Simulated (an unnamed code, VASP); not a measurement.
**Two plane-wave programs on CoO**

Contents of INCAR:

```
SYSTEM = CoO
PREC     = Accurate       ! precision mode
ENCUT    = 1340           ! plane-wave cutoff, eV
EDIFF    = 1E-6           ! SCF threshold, eV
ISMEAR   = -1             ! smearing method
SIGMA    = 0.05           ! smearing width, eV
LREAL    = .False.        ! projectors in reciprocal space
LASPH    = .True.         ! aspherical terms in the spheres
NELM     = 200            ! most SCF steps
ALGO     = Normal         ! electronic algorithm
ISIF     = 2              ! what is computed and relaxed
LWAVE    = .False.        ! write WAVECAR
LCHARG   = .False.        ! write CHGCAR
ISPIN    = 2              ! spin polarisation
MAGMOM   = 2 0            ! initial moments
LORBIT   = 11             ! projections on sites
LMAXMIX  = 4              ! l up to which the mixer works
GGA      = PE             ! functional
NBANDS   = 22             ! bands
GGA_COMPAT= .False.
```

File KPOINTS:

```
Automatic mesh
0
Gamma
  11 11 10
  0 0 0
```

The input POSCAR:

```
CoO
1.0
    2.8176958596      0.0000000000      0.0000000000
   -1.4088479249      2.4401961906      0.0000000000
    0.0000000000      0.0000000000      2.7499315531
Co O
1 1
Direct
    0.0000000000      0.0000000000      0.0000000000
    0.6666666667      0.3333333333      0.5000000000
```

File input.yaml:

```yaml
crystal:
  lattice:
    - [2.8176958596, 0.0, 0.0]
    - [-1.4088479249, 2.4401961906, 0.0]
    - [0.0, 0.0, 2.7499315531]
  atoms:
    - { symbol: Co, position: [0.0, 0.0, 0.0], spin: 2.0 }
    - { symbol: O, position: [0.6666666667, 0.3333333333, 0.5] }
hamiltonian:
  xc: pbe
  pseudopotentials: { kind: paw }
magnetization:
  spin_polarized: true
kpoints:
  mp_grid: { grid: [11, 11, 10] }
scf:
  occupations: { method: fermi_dirac, width: 0.05 }
output:
  forces: true
  stress: true
  eigenvalues: true
  write_density: true
  write_potential: true
  elf: true
  volumetric_format: npy
```

Alike in both runs: task single point; functional PBE; k mesh 11 × 11 × 10; occupations fermi-dirac, width 0.05 eV; collinear spin.

```csv
,VASP,unnamed code
version,VASP 6.6.1,unnamed code
potentials or method,"VASP PAW PBE potentials, release 64 (Co_sv, O_h)",unnamed-code PAW
plane-wave cutoff (eV),1340,420
valence electrons in the cell,23,23
```

|  | VASP | unnamed code | unnamed code less VASP |
| --- | --- | --- | --- |
| gap on the k mesh at the Fermi level (eV) | none | none | - |
| pressure (GPa) | -1.6 | -0.9 | +0.72 |
| traceless stress, the component that is largest in VASP (GPa) | -1.75 | -1.70 | +0.049 |
| net moment per atom (μB) | 1.50 | 1.50 | 0.000 |
| size of the moment on the site where the two differ most (μB) | 0.30 | 0.42 | +0.117 |

Site moments also hang on the region over which each program counts them. A gap of «none» marks a metal or a gap that the smearing closes.

Cost of the runs:

|  | VASP | unnamed code |
| --- | --- | --- |
| wall time | not given | 12 s |
| run on | 1 core | 2 threads |
| processor | AMD EPYC 9R45 (Zen 5) | Arm Neoverse N1 |
| launch command | `mpirun -np 1 vasp_std > vasp.out` | `dft run input.yaml --threads 2 --pin off --max-ram 5120MiB --backend cpu --events-out ev --progress --plain --runs-dir out` |

Each run was timed once on a host shared with other jobs, which can slow it. A time includes anything else that the run computed. The unnamed code was a development build. These times show the scale of the cost.
